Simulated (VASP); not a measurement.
KI, 2 atoms in the cell. It takes space group P4/mmm (No. 123, tetragonal). Conventional cell: a = 4.634 Å, b = 4.634 Å, c = 4.291 Å, α = 90.00°, β = 90.00°, γ = 90.00°. Within 5.1 Å of K (site symmetry 4/mmm) lie 8 I at 3.92 Å and 6 K at 4.29 to 4.63 Å. Within 5.1 Å of I (site symmetry 4/mmm) lie 8 K at 3.92 Å and 6 I at 4.29 to 4.63 Å.  This cell differs from its parent crystal: strain +0.080 along x and y, +0.000 along z.

```yaml
Program: VASP 6.6.1
Task: single point
Functional: PBEsol
Potentials_or_basis: VASP PAW PBE potentials, release 64 (K_sv, I)
Cutoff: 520 eV
k_mesh: 6 × 6 × 6
Occupations: gaussian, width 0.05 eV
Spin: no spin polarisation
Dipole_correction: no
Further_INCAR_settings: ALGO = Normal; EDIFF = 1e-06; NBANDS = 15
```

Potentials or basis: VASP PAW PBE potentials, release 64 (K_sv, I).

Command:

```console
$ cat potpaw_PBE.64/K_sv/POTCAR potpaw_PBE.64/I/POTCAR > POTCAR
$ mpirun -np 1 vasp_std > vasp.out
```

Hardware: 1 thread of Intel(R) Xeon(R) Platinum 8259CL CPU @ 2.50GHz (Skylake/Cascade Lake) (shared host).

**Question.** Estimate the wall time of this run.

**Answer.** Wall time 42 s on 1 thread of Intel(R) Xeon(R) Platinum 8259CL CPU @ 2.50GHz (Skylake/Cascade Lake), on a shared host, peak memory 0.22 GiB. Counts: scf iterations 12, k points 40.
